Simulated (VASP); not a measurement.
# Mo2W: single point with PBE

The system is Mo2W.

```
Mo W
1.0
     5.05122    0.00000    0.00000
     0.00000    5.05122    0.00000
     0.00000    0.00000    2.52451
Mo W
2 1
Direct
  0.00000 0.50000 0.00000
  0.50000 0.00000 0.00000
  0.00000 0.00000 0.00000
```

The cell was generated, and may not be a known phase.

```
Program                : VASP 6.6.1
Task                   : single point
Functional             : PBE
Potentials or basis    : VASP PAW PBE potentials, release 64 (Mo_sv, W_sv)
Cutoff                 : 500 eV
k mesh                 : 5 × 5 × 6
Occupations            : gaussian, width 0.2 eV
Spin                   : no spin polarisation
Dipole correction      : no
Further INCAR settings : ALGO = Normal; EDIFF = 1e-06; NBANDS = 28
```

```yaml
Pressure: 0.7 GPa
Band_gap_on_the_k_mesh: zero (bands 21 and 22 overlap by 1.17 eV)
```

Stress tensor (GPa, compression positive):
```
0.81 0.00 0.00
0.00 0.81 0.00
0.00 0.00 0.58
```

Levels at points of the mesh, in eV from the Fermi level:
| k point | band 18 | band 19 | band 20 | band 21 | band 22 | band 23 | band 24 | band 25 |
| --- | --- | --- | --- | --- | --- | --- | --- | --- |
| (0.00, 0.00, 0.00) | -2.93 | -2.33 | 0.94 | 0.94 | 0.99 | 1.44 | 1.44 | 2.23 |
| (0.00, 0.00, 0.50) | -1.96 | -1.96 | -0.13 | 1.01 | 1.56 | 1.56 | 1.71 | 2.84 |

It took 61 s on 1 thread of Intel Xeon 8481C, with other jobs on the host, peak memory 0.19 GiB.

Caveat: the k points lie up to 0.41 Å⁻¹ apart, too coarse for converged energies and pressures of a metal; spin-orbit coupling is left out, which moves the levels of the heavy elements.
